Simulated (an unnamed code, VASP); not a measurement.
**Hf2Nb in VASP and in the unnamed code**

```
Hf Nb
1.0
     0.00000    4.00221    4.00221
     4.00221    0.00000    4.00221
     4.00221    4.00221    0.00000
Hf Nb
4 2
Cartesian
  1.0006 1.0006 1.0006
  1.0006 3.0017 3.0017
  3.0017 3.0017 1.0006
  3.0017 1.0006 3.0017
  4.0022 4.0022 4.0022
  6.0033 6.0033 6.0033
```

Alike in both runs: functional PBE; k mesh 8 × 8 × 8; occupations gaussian, width 0.1 eV; no spin polarisation.

The unnamed code relaxed the structure, and its values are those at the end. VASP's run is a single point on that final structure, the one shown.

|  | VASP | unnamed code |
| --- | --- | --- |
| version | VASP 6.6.1 | unnamed code |
| potentials or method | VASP PAW PBE potentials, release 64 (Hf_pv, Nb_sv) | scalar-relativistic, plane waves, PAW |
| plane-wave cutoff (eV) | 520 | 420 |
| valence electrons in the cell | 66 | 130 |

The unnamed code gave:

```
gap on the k mesh at the Fermi level (eV) : none
pressure (GPa)                            : 0.0
```

**Question.** Estimate VASP's values.

**Answer.** gap on the k mesh at the Fermi level (eV): none; pressure (GPa): -0.3.

A gap of «none» marks a metal or a gap that the smearing closes. The functional is the same, so the differences come from potentials, cutoffs and numerics. VASP's potentials hold 66 valence electrons a cell and the unnamed code's 130, so a difference there can come from the potentials and not from the codes.

Spin-orbit coupling is off throughout.

Run times:

|  | VASP | unnamed code |
| --- | --- | --- |
| wall time | not given | 35 s |
| run on | 1 core | 1 thread |
| processor | Intel Xeon 6975P-C (Granite Rapids) | Intel Xeon 6975P-C (Granite Rapids) |
| launch command | `mpirun -np 1 vasp_std > vasp.out` | `dft run input.yaml --threads 1 --pin off --max-ram 2560MiB --backend cpu --events-out ev --progress --plain --runs-dir out` |

Each run was timed once on a shared host, so it is rough. The unnamed code's time covers its whole relaxation, of 4 steps. The unnamed code was a development build.
